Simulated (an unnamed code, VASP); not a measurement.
Two plane-wave programs on Sn2TeSe

Contents of INCAR:

```
ALGO = Normal
EDIFF = 1E-6
ENCUT = 520
GGA = PE
ISIF = 2
ISMEAR = -1
LASPH = T
LCHARG = F
LREAL = F
LWAVE = F
NBANDS = 28
NELM = 100
PREC = Accurate
SIGMA = 0.02
```

KPOINTS

```
k-points
0
Gamma
  6 6 6
```

Contents of POSCAR:

```
Sn2TeSe
1.0
    2.2471867793      1.2974138919      7.3155705428
   -2.2471867793      1.2974138919      7.3155705428
    0.0000000000     -2.5948277839      7.3155705427
Se Te Sn
1 1 2
Direct
    1.0000000000      0.0000000000      0.0000000000
    0.5000000000      0.5000000000      0.5000000000
    0.2555815872      0.2555815872      0.2555815872
    0.7444184128      0.7444184128      0.7444184128
```

Input for the unnamed code:

```yaml
crystal:
  lattice:
    - [2.2471867793, 1.2974138919, 7.3155705428]
    - [-2.2471867793, 1.2974138919, 7.3155705428]
    - [0.0, -2.5948277839, 7.3155705427]
  atoms:
    - { symbol: Se, position: [1.0, 0.0, 0.0] }
    - { symbol: Te, position: [0.5, 0.5, 0.5] }
    - { symbol: Sn, position: [0.2555815872, 0.2555815872, 0.2555815872] }
    - { symbol: Sn, position: [0.7444184128, 0.7444184128, 0.7444184128] }
kpoints:
  mp_grid: { grid: [6, 6, 6] }
hamiltonian:
  xc: pbe
scf:
  occupations: { method: fermi_dirac, width: 0.02 }
  n_extra_bands: 5
output:
  forces: true
  stress: true
  eigenvalues: true
```

Alike in both runs: task single point; functional PBE; k mesh 6 × 6 × 6; occupations fermi-dirac, width 0.02 eV; no spin polarisation.

|  | VASP | unnamed code |
| --- | --- | --- |
| version | VASP 6.6.1 | unnamed code |
| potentials or method | VASP PAW PBE potentials, release 64 (Se, Te, Sn_d) | plane waves, PAW |
| plane-wave cutoff (eV) | 520 | 420 |
| valence electrons in the cell | 40 | 60 |

VASP gave:

| Item | Value |
| --- | --- |
| pressure (GPa) | -2.3 |
| traceless stress, the component that is largest in VASP (GPa) | 0.05 |
| rms of the force components (eV/Å) | 0.008 |

**Question.** Which values does the unnamed code return?

**Answer.** Pressure (GPa): -2.2; traceless stress, the component that is largest in VASP (GPa): 0.05; rms of the force components (eV/Å): 0.008.

Atom by atom the forces differ by 0.000 eV/Å (rms over components). VASP's potentials hold 40 valence electrons a cell and the unnamed code's 60, so a difference there can come from the potentials and not from the codes.

Spin-orbit coupling is off throughout.

Run times:

- unnamed code: 2.8 s of wall time on 2 threads of an Intel Xeon Platinum 8488C (Sapphire Rapids), started by `dft run input.yaml --threads 2 --pin off --max-ram 2764MiB --backend cpu --events-out ev --progress --plain --runs-dir out`.

Each run was timed once on a host shared with other jobs, which can slow it. A time includes anything else that the run computed. The unnamed code was a development build.
